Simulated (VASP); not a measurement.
Here is a VASP 6.6.1 calculation.

The input POSCAR:

```
Nb
1.0
   -1.6524247290      1.6524247290      1.6524247290
    1.6524247290     -1.6524247290      1.6524247290
    1.6524247290      1.6524247290     -1.6524247290
Nb
1
Direct
    0.0000000000      0.0000000000      0.0000000000
```

The input INCAR.step1:

```
SYSTEM = Nb
PREC = Accurate
ENCUT = 550
ISMEAR = 0
SIGMA = 0.1
LREAL = .FALSE.
LASPH = .TRUE.
NELM = 120
NBANDS = 12
GGA = PE
ALGO = Normal
EDIFF = 1E-5
LWAVE = .TRUE.
LCHARG = .FALSE.
GGA_COMPAT = .FALSE.
```

The input INCAR.step2:

```
SYSTEM = Nb
PREC = Accurate
ENCUT = 550
EDIFF = 1E-6
ISMEAR = 0
SIGMA = 0.1
LREAL = .FALSE.
LASPH = .TRUE.
NELM = 120
ALGO = Normal
ISIF = 2
LWAVE = .FALSE.
LCHARG = .FALSE.
METAGGA = R2SCAN
LMIXTAU = .TRUE.
NBANDS = 12
ISTART = 1
GGA_COMPAT = .FALSE.
```

Contents of KPOINTS:

```
Automatic mesh
0
G
  18 18 18
  0 0 0
```

Potentials or basis: VASP PAW PBE potentials, release 64 (Nb_sv).

Run with:

```console
$ cat potpaw_PBE.64/Nb_sv/POTCAR > POTCAR
$ cp INCAR.step1 INCAR
$ mpirun -np 1 vasp_std > vasp.out
$ cp INCAR.step2 INCAR
$ mpirun -np 1 vasp_std > vasp.out
```

(1) Predict the pressure.

(2) What does it give for the band gap on the k mesh?

Answers

(1) -0.2 GPa.

(2) zero (an odd number of electrons rules out a gap without spin polarisation).

Caveat: the PAW data sets were made with another functional, which shifts forces and pressure a little.

Cost: the r2SCAN single point behind this took 87 s on one MPI rank of Intel Xeon 8481C. The host was shared with other jobs.
